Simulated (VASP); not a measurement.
# Ni (P6_3/mmc) in VASP: notebook

Runs on Ni. Level: PBE. Tasks: single point.

All numbers are computed with VASP 6.6.1; they aren't measurements. Logs are shortened: lines on timing, memory, paths and dates and some standing lists are left out, and cuts for length are marked.

## (1) The cell of the first run

Symmetry: P6_3/mmc, No. 194, hexagonal system. Conventional cell: a = 2.449 Å, b = 2.449 Å, c = 4.027 Å, α = 90.00°, β = 90.00°, γ = 120.00°. Ni (site symmetry -6m2) has 12 Ni at 2.45 to 2.46 Å within 3.2 Å.

## (2) Single point, PBE (volume scaled by 0.96)

The input, INCAR:

```
  ALGO = Normal
  EDIFF = 1E-6
  ENCUT = 520
  GGA = PE
  ISIF = 2
  ISMEAR = -1
  LASPH = True
  LCHARG = False
  LREAL = False
  LWAVE = False
  NBANDS = 17
  NELM = 60
  PREC = Accurate
  SIGMA = 0.1
```

The input, KPOINTS:

```
k-points
0
Gamma
  16 16 9
```

The input, POSCAR:

```
Ni
1.0
    2.4488862017      0.0000000000      0.0000000000
   -1.2244431008      2.1207976616      0.0000000000
    0.0000000000      0.0000000000      4.0274640238
Ni
2
Direct
    0.3333333333      0.6666666667      0.2500000000
    0.6666666667      0.3333333333      0.7500000000
```

Potentials or basis: VASP PAW PBE potentials, release 64 (Ni).

Command:

```sh
$ cat potpaw_PBE.64/Ni/POTCAR > POTCAR
$ mpirun -np 1 vasp_std > vasp.out
```

OUTCAR:

```text
EDIFF = 1E-6
   ENCUT = 520
   GGA = PE
   ISIF = 2
   ISMEAR = -1
   LASPH = True
   LREAL = False
   NELM = 60
   PREC = Accurate

 ion  position               nearest neighbor table
   1  0.333  0.667  0.250-   2 2.46   2 2.46   2 2.46   2 2.46   2 2.46   2 2.46
   2  0.667  0.333  0.750-   1 2.46   1 2.46   1 2.46   1 2.46   1 2.46   1 2.46

  LATTYP: Found a hexagonal cell.
 ALAT       =     2.4488862017
 C/A-ratio  =     1.6446105258

  Lattice vectors:

 A1 = (   2.4488862017,   0.0000000000,   0.0000000000)
 A2 = (  -1.2244431008,   2.1207976616,   0.0000000000)
 A3 = (   0.0000000000,   0.0000000000,   4.0274640238)

Analysis of symmetry for initial positions (statically):
=====================================================================
 Subroutine PRICEL returns:
 Original cell was already a primitive cell.

 Routine SETGRP: Setting up the symmetry group for a
 hexagonal supercell.

 Subroutine GETGRP returns: Found 24 space group operations
 (whereof 12 operations were pure point group operations)
 out of a pool of 24 trial point group operations.

The static configuration has the point symmetry D_3d.
 The point group associated with its full space group is D_6h.

Analysis of symmetry for dynamics (positions and initial velocities):
=====================================================================
 Subroutine PRICEL returns:
 Original cell was already a primitive cell.

 Routine SETGRP: Setting up the symmetry group for a
 hexagonal supercell.

 Subroutine GETGRP returns: Found 24 space group operations
 (whereof 12 operations were pure point group operations)
 out of a pool of 24 trial point group operations.

The dynamic configuration has the point symmetry D_3d.
 The point group associated with its full space group is D_6h.

 Subroutine INISYM returns: Found 24 space group operations
 (whereof 12 operations are pure point group operations),
 and found     1 'primitive' translations

----------------------------------------------------------------------------------------

                                     Primitive cell

  volume of cell :      20.9170

  direct lattice vectors                    reciprocal lattice vectors
     2.448886202  0.000000000  0.000000000     0.408348905  0.235760350  0.000000000
    -1.224443101  2.120797662  0.000000000     0.000000000  0.471520701  0.000000000
     0.000000000  0.000000000  4.027464024     0.000000000  0.000000000  0.248295204

  length of vectors
     2.448886202  2.448886202  4.027464024     0.471520701  0.471520701  0.248295204

  position of ions in fractional coordinates (direct lattice)
     0.333333333  0.666666667  0.250000000
     0.666666667  0.333333333  0.750000000

  ion indices of the primitive-cell ions
   primitive index   ion index
                 1           1
                 2           2

----------------------------------------------------------------------------------------

 KPOINTS: k-points

Automatic generation of k-mesh.
 Grid dimensions read from file:
 generate k-points for:   16   16    9

 Generating k-lattice:

  Cartesian coordinates                     Fractional coordinates (reciprocal lattice)
     0.025521807  0.014735022  0.000000000     0.062500000  0.000000000  0.000000000
     0.000000000  0.029470044  0.000000000     0.000000000  0.062500000  0.000000000
     0.000000000  0.000000000  0.027588356     0.000000000  0.000000000  0.111111111

  Length of vectors
     0.029470044  0.029470044  0.027588356

  Shift w.r.t. Gamma in fractional coordinates (k-lattice)
     0.000000000  0.000000000  0.000000000

 Subroutine IBZKPT returns following result:
 ===========================================

 Found    150 irreducible k-points:

 Following reciprocal coordinates:
            Coordinates               Weight
  0.000000  0.000000  0.000000      1.000000
  0.062500 -0.000000  0.000000      6.000000
  0.125000 -0.000000  0.000000      6.000000
  0.187500 -0.000000  0.000000      6.000000
  0.250000 -0.000000  0.000000      6.000000
  0.312500 -0.000000  0.000000      6.000000
[... 16 lines left out ...]
  0.187500  0.187500  0.000000      6.000000
  0.250000  0.187500  0.000000     12.000000
 [... further k-points ...]
   k-points           NKPTS =    150   k-points in BZ     NKDIM =    150   number of bands    NBANDS=     17
   number of dos      NEDOS =    301   number of ions     NIONS =      2
   total plane-waves  NPLWV =   9720
   dimension x,y,z NGX =    18 NGY =   18 NGZ =   30
   dimension x,y,z NGXF=    36 NGYF=   36 NGZF=   60
   ions per type =               2
   NGX,Y,Z   is equivalent  to a cutoff of  12.22, 12.22, 12.38 a.u.
   NGXF,Y,Z  is equivalent  to a cutoff of  24.44, 24.44, 24.77 a.u.
 SYSTEM =  unknown system
   PREC   = accura    normal or accurate (medium, high low for compatibility)
   ISTART =      0    job   : 0-new  1-cont  2-samecut
   ICHARG =      2    charge: 1-file 2-atom 10-const
   ISPIN  =      1    spin polarized calculation?
   LNONCOLLINEAR =      F non collinear calculations
   LSORBIT =      F    spin-orbit coupling
   LASPH  =      T    aspherical Exc in radial PAW
   ENCUT  =  520.0 eV  38.22 Ry    6.18 a.u.   4.55  4.55  7.49*2*pi/ulx,y,z
   NELM   =     60;   NELMIN=  2; NELMDL= -5     # of ELM steps
   EDIFF  = 0.1E-05   stopping-criterion for ELM
   LREAL  =      F    real-space projection
   EDIFFG = 0.1E-04   stopping-criterion for IOM
   NSW    =      0    number of steps for IOM
   IBRION =     -1    ionic relax: 0-MD 1-quasi-New 2-CG
   NFREE  =      0    steps in history (QN), initial steepest desc. (CG)
   ISIF   =      2    stress and relaxation
   ISYM   =      2    0-nonsym 1-usesym 2-fastsym
   POTIM  = 0.5000    time-step for ionic-motion
   TEBEG  =    0.0;   TEEND  =   0.0 temperature during run
   PSTRESS=    0.0 pullay stress
   NELECT =      20.0000    total number of electrons
   NUPDOWN=      -1.0000    fix difference up-down
   EMIN   =  10.00;   EMAX   =-10.00  energy-range for DOS
   EFERMI =   0.00;   METHOD = LEGACY
   ISMEAR =    -1;   SIGMA  =   0.10  broadening in eV -4-tet -1-fermi 0-gaus
   EFERMI_NEDOS =   21; number of points for ismear=-14 and -15
   IALGO  =     38    algorithm
   IMIX   =      4    mixing-type and parameters
     AMIX     =   0.40;   BMIX     =  1.00
     AMIX_MAG =   1.60;   BMIX_MAG =  1.00
  volume/ion in A,a.u.               =      10.46        70.58
  Fermi-wavevector in a.u.,A,eV,Ry     =   1.612817  3.047782 35.391168  2.601177
  Thomas-Fermi vector in A             =   2.707986
   LORBIT       =      0    0 simple, 1 ext, 2 COOP (PROOUT), +10 PAW based schemes
   GGA     = PE    functional components
[... 5 lines left out ...]
 non-spin polarized calculation
  energy-cutoff  :      520.00
  volume of cell :       20.92
 maximum number of plane-waves:       576
   NGX =  9   NGY =  9   NGZ = 15

 number of electron      19.9999987 magnetization

 Free energy of the ion-electron system (eV)
  ---------------------------------------------------
  ext. energy  EPLUGINS =         0.00000000
  ---------------------------------------------------
  free energy    TOTEN  =       -10.86435490 eV

  energy without entropy =      -10.67873709  energy(sigma->0) =      -10.77154599

 E-fermi :   9.8059     XC(G=0): -13.4874

 val. band max:        9.8054109825   @ k =   0.3125   0.2500   0.2222
 cond. band min:       9.8062018638   @ k =   0.5000  -0.0000   0.2222
 fundamental gap:      0.0007908812
 Fermi energy:         9.8058853821

 k-point     1 :       0.0000    0.0000    0.0000
  band No.  band energies     occupation
      1       0.6426      2.00000
      2       5.1189      2.00000
      3       7.7902      2.00000
      4       7.8820      2.00000
      5       7.8820      2.00000
      6       8.1726      2.00000
[... 9 lines left out ...]
     16      35.2474      0.00000
     17      35.9425      0.00000

 k-point     2 :       0.0625   -0.0000    0.0000
  band No.  band energies     occupation
      1       0.7834      2.00000
      2       5.2094      2.00000
      3       7.6845      2.00000
      4       7.9455      2.00000
      5       7.9684      2.00000
      6       8.1385      2.00000
[... 9 lines left out ...]
     16      33.7072      0.00000
     17      35.8121      0.00000

 k-point     3 :       0.1250   -0.0000    0.0000
  band No.  band energies     occupation
      1       1.1992      2.00000
      2       5.4588      2.00000
      3       7.5002      2.00000
      4       7.8968      2.00000
      5       8.0038      2.00000
      6       8.1302      2.00000
[... 9 lines left out ...]
     16      32.6791      0.00000
     17      35.5743      0.00000

 k-point     4 :       0.1875   -0.0000    0.0000
  band No.  band energies     occupation
      1       1.8675      2.00000
      2       5.7889      2.00000
      3       7.2908      2.00000
      4       7.2978      2.00000
      5       7.8806      2.00000
      6       8.3289      2.00000
[... 9 lines left out ...]
     16      31.9038      0.00000
     17      33.0585      0.00000

 k-point     5 :       0.2500   -0.0000    0.0000
  band No.  band energies     occupation
      1       2.7415      2.00000
      2       6.0363      2.00000
      3       6.8012      2.00000
      4       7.1682      2.00000
      5       7.7981      2.00000
      6       8.1735      2.00000
[... 9 lines left out ...]
     16      30.3995      0.00000
     17      30.7738      0.00000

 k-point     6 :       0.3125   -0.0000    0.0000
  band No.  band energies     occupation
      1       3.7267      2.00000
      2       6.0494      2.00000
      3       6.4288      2.00000
      4       7.1687      2.00000
      5       7.8605      2.00000
      6       8.0297      2.00000
[... 9 lines left out ...]
     16      27.9263      0.00000
     17      28.9160      0.00000

 k-point     7 :       0.3750   -0.0000    0.0000
  band No.  band energies     occupation
      1       4.6410      2.00000
      2       5.9175      2.00000
      3       6.1691      2.00000
      4       7.2735      2.00000
      5       7.9146      2.00000
      6       7.9826      2.00000
[... 9 lines left out ...]
     16      26.1332      0.00000
     17      26.7146      0.00000

 k-point     8 :       0.4375   -0.0000    0.0000
  band No.  band energies     occupation
      1       5.2519      2.00000
      2       5.7683      2.00000
      3       6.0162      2.00000
      4       7.4914      2.00000
      5       7.8405      2.00000
      6       7.8982      2.00000
[... 9 lines left out ...]
     16      24.7544      0.00000
     17      25.4941      0.00000
[... 203 lines left out ...]
      1       4.0696      2.00000
      2       6.2546      2.00000
      3       6.4116      2.00000
      4       6.9033      2.00000
      5       7.7748      2.00000
      6       7.8975      2.00000
[... 9 lines left out ...]
     16      28.2184      0.00000
     17      29.7136      0.00000

 k-point    20 :       0.3125    0.1250    0.0000
  band No.  band energies     occupation
      1       4.9562      2.00000
      2       6.1085      2.00000
      3       6.2022      2.00000
      4       7.0074      2.00000
      5       7.7035      2.00000
      6       8.0549      2.00000
[... 9 lines left out ...]
     16      25.9789      0.00000
     17      27.2726      0.00000

 k-point    21 :       0.3750    0.1250    0.0000
  band No.  band energies     occupation
      1       5.5287      2.00000
      2       5.9642      2.00000
      3       6.0785      2.00000
      4       7.1992      2.00000
      5       7.6944      2.00000
      6       7.9049      2.00000
[... 9 lines left out ...]
     16      24.0228      0.00000
     17      25.2604      0.00000

 k-point    22 :       0.4375    0.1250    0.0000
  band No.  band energies     occupation
      1       5.7279      2.00000
      2       5.8805      2.00000
      3       6.0377      2.00000
      4       7.3153      2.00000
      5       7.7183      2.00000
      6       7.8248      2.00000
[... 9 lines left out ...]
     16      22.9605      0.00000
     17      24.3455      0.00000

 k-point    23 :       0.1875    0.1875    0.0000
  band No.  band energies     occupation
      1       3.9924      2.00000
      2       6.4336      2.00000
      3       6.4661      2.00000
      4       6.7145      2.00000
      5       7.7291      2.00000
      6       7.8901      2.00000
[... 9 lines left out ...]
     16      29.5376      0.00000
     17      30.0535      0.00000

 k-point    24 :       0.2500    0.1875    0.0000
  band No.  band energies     occupation
      1       4.9011      2.00000
      2       6.2868      2.00000
      3       6.3850      2.00000
      4       6.6969      2.00000
      5       7.6203      2.00000
      6       8.0270      2.00000
[... 9 lines left out ...]
     16      27.4445      0.00000
     17      28.8416      0.00000

 [... further k-points ...]

------------------------ aborting loop because EDIFF is reached ----------------------------------------

  FORCE on cell =-STRESS in cart. coord.  units (eV):
  Direction    XX          YY          ZZ          XY          YZ          ZX
  --------------------------------------------------------------------------------------
  -------------------------------------------------------------------------------------
  Total        1.1582064      1.1582064      1.1429701      0.0000000     -0.0000000      0.0000000
  in kB       88.7149934     88.7149934     87.5479439      0.0000000     -0.0000000      0.0000000
  external PRESSURE =      88.3259769 kB  Pullay stress =       0.0000000 kB

 VOLUME and BASIS-vectors are now :
 -----------------------------------------------------------------------------
  energy-cutoff  :      520.00
  volume of cell :       20.92
      direct lattice vectors                 reciprocal lattice vectors
     2.448886202  0.000000000  0.000000000     0.408348905  0.235760350  0.000000000
    -1.224443101  2.120797662  0.000000000     0.000000000  0.471520701  0.000000000
     0.000000000  0.000000000  4.027464024     0.000000000  0.000000000  0.248295204

 POSITION                                       TOTAL-FORCE (eV/Angst)
 -----------------------------------------------------------------------------------
     -0.00000      1.41387      1.00687        -0.000000      0.000000      0.000000
      1.22444      0.70693      3.02060         0.000000      0.000000      0.000000
 -----------------------------------------------------------------------------------
    total drift:                               -0.000000      0.000000     -0.000000

  FREE ENERGIE OF THE ION-ELECTRON SYSTEM (eV)
  ---------------------------------------------------
  free  energy   TOTEN  =       -10.8643548995 eV

  energy  without entropy=      -10.6787370886  energy(sigma->0) =      -10.77154599
```

Wall time 16 s (1 thread of Intel Xeon 6975P-C (Granite Rapids), shared host); peak memory 0.16 GiB.

Results:

```
Free energy            : -10.8644 eV
Pressure               : 8.8 GPa
Band gap on the k mesh : zero (band 10 reaches 9.91 eV, above the bottom of band 11 at 9.39 eV)
```

Caveat: the cell differs from its parent crystal (volume scaled by 0.96); the run has no spin polarisation.

## (3) Single point, PBE

This run uses another cell than the first one, of 10.89 Å³/atom, 1.042 times its volume.

The input, INCAR:

```
PREC = Accurate
ENCUT = 520
EDIFF = 1E-6
ISMEAR = -1
SIGMA = 0.1
LREAL = False
LASPH = True
NELM = 60
ALGO = Normal
ISIF = 2
LWAVE = False
LCHARG = True
GGA = PE
LELF = True
LVHAR = True
NBANDS = 17
```

The input, KPOINTS:

```
regular mesh
0
Gamma
  16 16 9
```

The input, POSCAR:

```
Ni
1.0
    2.4824367571      0.0000000000      0.0000000000
   -1.2412183786      2.1498532949      0.0000000000
    0.0000000000      0.0000000000      4.0826416205
Ni
2
Direct
    0.3333333333      0.6666666667      0.2500000000
    0.6666666667      0.3333333333      0.7500000000
```

Potentials or basis: VASP PAW PBE potentials, release 64 (Ni).

Command:

```sh
$ cat potpaw_PBE.64/Ni/POTCAR > POTCAR
$ mpirun -np 1 vasp_std > vasp.out
```

Wall time 18 s (1 thread of Intel Xeon 6975P-C (Granite Rapids), shared host); peak memory 0.16 GiB.

It converged, with:

```yaml
Free_energy: -10.8876 eV
Pressure: 0.0 GPa
Band_gap_on_the_k_mesh: zero (band 10 reaches 9.30 eV, above the bottom of band 11 at 8.81 eV)
```

Stress tensor (GPa, compression positive):
```
 0.07  0.00  0.00
 0.00  0.07  0.00
 0.00  0.00 -0.06
```

Levels at points of the mesh, in eV from the Fermi level:
```
           k point  band 6  band 7  band 8  band 9  band 10  band 11  band 12  band 13  band 14  band 15
(0.00, 0.00, 0.00)   -1.54   -1.54   -1.12   -1.12    -0.24    -0.17    -0.17     5.93    22.73    24.72
(0.50, 0.00, 0.00)   -1.82   -1.52   -0.04    0.01     0.08     1.56     3.39     9.51    10.04    12.60
```

Caveat: the run has no spin polarisation. Spin polarisation is off, so any magnetic state and its effect on volume and gap are missing.

(Part 1 of 2 ends here.)
